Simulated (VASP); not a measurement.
Input of a VASP 6.6.1 run:

INCAR

```
SYSTEM = Cr2O3
PREC     = Accurate       ! precision mode
ENCUT    = 600            ! plane-wave cutoff, eV
EDIFF    = 1E-6           ! SCF threshold, eV
ISMEAR   = -1             ! smearing method
SIGMA    = 0.06122561905347299 ! smearing width, eV
LREAL    = .False.        ! projectors in reciprocal space
LASPH    = .True.         ! aspherical terms in the spheres
NELM     = 120            ! most SCF steps
ALGO     = Normal         ! electronic algorithm
ISIF     = 2              ! what is computed and relaxed
LWAVE    = .False.        ! write WAVECAR
LCHARG   = .True.         ! write CHGCAR
GGA      = PE             ! functional
LVHAR    = .True.       
NBANDS   = 53             ! bands
GGA_COMPAT= .False.      
KPAR     = 4
```

KPOINTS

```
Automatic mesh
0
Gamma
  24 24 24
  0 0 0
```

The input POSCAR:

```
Cr2O3
1.0
    4.5567546958      0.0000000000      0.0000000000
    0.0000000000      4.5567546958      0.0000000000
    0.0000000000      0.0000000000      4.5567546958
Cr O
4 6
Direct
    0.2500000000      0.2500000000      0.2500000000
    0.7500000000      0.7500000000      0.2500000000
    0.7500000000      0.2500000000      0.7500000000
    0.2500000000      0.7500000000      0.7500000000
    0.5000000000      0.0000000000      0.0000000000
    0.0000000000      0.5000000000      0.0000000000
    0.0000000000      0.0000000000      0.5000000000
    0.5000000000      0.5000000000      0.0000000000
    0.5000000000      0.0000000000      0.5000000000
    0.0000000000      0.5000000000      0.5000000000
```

Potentials or basis: VASP PAW PBE potentials, release 64 (Cr_pv, O).

Run with:

```console
$ cat potpaw_PBE.64/Cr_pv/POTCAR potpaw_PBE.64/O/POTCAR > POTCAR
$ mpirun -np 4 vasp_std > vasp.out
```

Problem. Estimate the band gap on the k mesh.

Solution. Zero (bands 42 and 43 overlap by 0.19 eV).

Problem. Predict the pressure.

Solution. 5.4 GPa.

Caveat: the cell stands under pressure; the run has no spin polarisation; semilocal functionals often make such compounds metallic where correlation or magnetic order opens a gap, which also shifts bond lengths. Spin polarisation is off, so any magnetic state and its effect on volume and gap are missing.

The PBE single point behind this (10 atoms in its input) took 6.6 min on 4 MPI ranks of Intel Xeon Platinum 8488C (Sapphire Rapids). The host was shared with other jobs.
